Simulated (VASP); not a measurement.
## Al32SnAs31 (a cell with a defect): single point with PBEsol

The system is Al32SnAs31 (a cell with a defect).

```
CELL_PARAMETERS angstrom
11.34820 0.00000 0.00000
0.00000 11.34820 0.00000
0.00000 0.00000 11.34820
ATOMIC_POSITIONS crystal
Al 0.00000 0.00000 0.00000
Al 0.00000 0.00000 0.50000
Al 0.00000 0.50000 0.00000
Al 0.00000 0.50000 0.50000
Al 0.50000 0.00000 0.00000
Al 0.50000 0.00000 0.50000
Al 0.50000 0.50000 0.00000
Al 0.50000 0.50000 0.50000
Al 0.25000 0.25000 0.00000
Al 0.25000 0.25000 0.50000
Al 0.25000 0.75000 0.00000
Al 0.25000 0.75000 0.50000
Al 0.75000 0.25000 0.00000
Al 0.75000 0.25000 0.50000
Al 0.75000 0.75000 0.00000
Al 0.75000 0.75000 0.50000
Al 0.25000 0.00000 0.25000
Al 0.25000 0.00000 0.75000
Al 0.25000 0.50000 0.25000
Al 0.25000 0.50000 0.75000
Al 0.75000 0.00000 0.25000
Al 0.75000 0.00000 0.75000
Al 0.75000 0.50000 0.25000
Al 0.75000 0.50000 0.75000
Al 0.00000 0.25000 0.25000
Al 0.00000 0.25000 0.75000
Al 0.00000 0.75000 0.25000
Al 0.00000 0.75000 0.75000
Al 0.50000 0.25000 0.25000
Al 0.50000 0.25000 0.75000
Al 0.50000 0.75000 0.25000
Al 0.50000 0.75000 0.75000
As 0.12500 0.12500 0.12500
As 0.12500 0.12500 0.62500
As 0.12500 0.62500 0.12500
As 0.12500 0.62500 0.62500
As 0.62500 0.12500 0.12500
As 0.62500 0.12500 0.62500
As 0.62500 0.62500 0.12500
As 0.37500 0.37500 0.12500
As 0.37500 0.37500 0.62500
As 0.37500 0.87500 0.12500
As 0.37500 0.87500 0.62500
As 0.87500 0.37500 0.12500
As 0.87500 0.37500 0.62500
As 0.87500 0.87500 0.12500
As 0.87500 0.87500 0.62500
As 0.37500 0.12500 0.37500
As 0.37500 0.12500 0.87500
As 0.37500 0.62500 0.37500
As 0.37500 0.62500 0.87500
As 0.87500 0.12500 0.37500
As 0.87500 0.12500 0.87500
As 0.87500 0.62500 0.37500
As 0.87500 0.62500 0.87500
As 0.12500 0.37500 0.37500
As 0.12500 0.37500 0.87500
As 0.12500 0.87500 0.37500
As 0.12500 0.87500 0.87500
As 0.62500 0.37500 0.37500
As 0.62500 0.37500 0.87500
As 0.62500 0.87500 0.37500
As 0.62500 0.87500 0.87500
Sn 0.62500 0.62500 0.62500
```

```json
{"Program": "VASP 6.6.1", "Task": "single point", "Functional": "PBEsol", "Potentials or basis": "VASP PAW PBE potentials, release 64 (Al, As, Sn_d)", "Cutoff": "400 eV", "k mesh": "1 × 1 × 1, shifted", "Occupations": "fermi-dirac, width 0.05 eV", "Spin": "no spin polarisation"}
```

The largest force is 0.927 eV/Å.

Forces in eV/Å, atoms in the order of the input:
```
Al  -0.027 -0.027 -0.027
Al  -0.012 -0.012  0.151
Al  -0.012  0.151 -0.012
Al  -0.081 -0.002 -0.002
Al   0.151 -0.012 -0.012
Al  -0.002 -0.081 -0.002
Al  -0.002 -0.002 -0.081
Al  -0.535 -0.535 -0.535
Al   0.027  0.027 -0.027
Al   0.012  0.012  0.151
Al   0.012 -0.151 -0.012
Al   0.081  0.002 -0.002
Al  -0.151  0.012 -0.012
Al   0.002  0.081 -0.002
Al   0.002  0.002 -0.081
Al   0.535  0.535 -0.535
Al   0.027 -0.027  0.027
Al   0.012 -0.012 -0.151
Al   0.012  0.151  0.012
Al   0.081 -0.002  0.002
Al  -0.151 -0.012  0.012
Al   0.002 -0.081  0.002
Al   0.002 -0.002  0.081
Al   0.535 -0.535  0.535
Al  -0.027  0.027  0.027
Al  -0.012  0.012 -0.151
Al  -0.012 -0.151  0.012
Al  -0.081  0.002  0.002
Al   0.151  0.012  0.012
Al  -0.002  0.081  0.002
Al  -0.002  0.002  0.081
Al  -0.535  0.535  0.535
As   0.000  0.000  0.000
As   0.000  0.000  0.000
As   0.000  0.000  0.000
As   0.000  0.000  0.000
As   0.000  0.000  0.000
As   0.000  0.000  0.000
As   0.000  0.000  0.000
As  -0.018 -0.018  0.012
As  -0.173 -0.173 -0.095
As  -0.018  0.018 -0.012
As  -0.173  0.173  0.095
As   0.018 -0.018 -0.012
As   0.173 -0.173  0.095
As   0.018  0.018  0.012
As   0.173  0.173 -0.095
As  -0.018  0.012 -0.018
As  -0.018 -0.012  0.018
As  -0.173 -0.095 -0.173
As  -0.173  0.095  0.173
As   0.018 -0.012 -0.018
As   0.018  0.012  0.018
As   0.173  0.095 -0.173
As   0.173 -0.095  0.173
As   0.012 -0.018 -0.018
As  -0.012 -0.018  0.018
As  -0.012  0.018 -0.018
As   0.012  0.018  0.018
As  -0.095 -0.173 -0.173
As   0.095 -0.173  0.173
As   0.095  0.173 -0.173
As  -0.095  0.173  0.173
Sn   0.000  0.000  0.000
```

Levels at points of the mesh, in eV from the Fermi level:
| k point | band 129 | band 130 | band 131 | band 132 | band 133 | band 134 | band 135 | band 136 | band 137 | band 138 |
| --- | --- | --- | --- | --- | --- | --- | --- | --- | --- | --- |
| (0.25, 0.25, 0.25) | -1.29 | -1.29 | -1.25 | -0.79 | -0.79 | 0.80 | 0.80 | 0.81 | 1.23 | 1.45 |

It took 14 min on 1 thread of Intel(R) Xeon(R) Platinum 8375C CPU @ 2.90GHz (Ice Lake), with other jobs on the host, peak memory 1.2 GiB.

Caveat: the cell carries a net charge on a neutralising background, which shifts energy and pressure; the cell is charged against a uniform background, so pressure and absolute levels hang on convention; the PAW data sets were made with another functional, which shifts forces and pressure a little; spin-orbit coupling is left out, which moves the levels of the heavy elements.
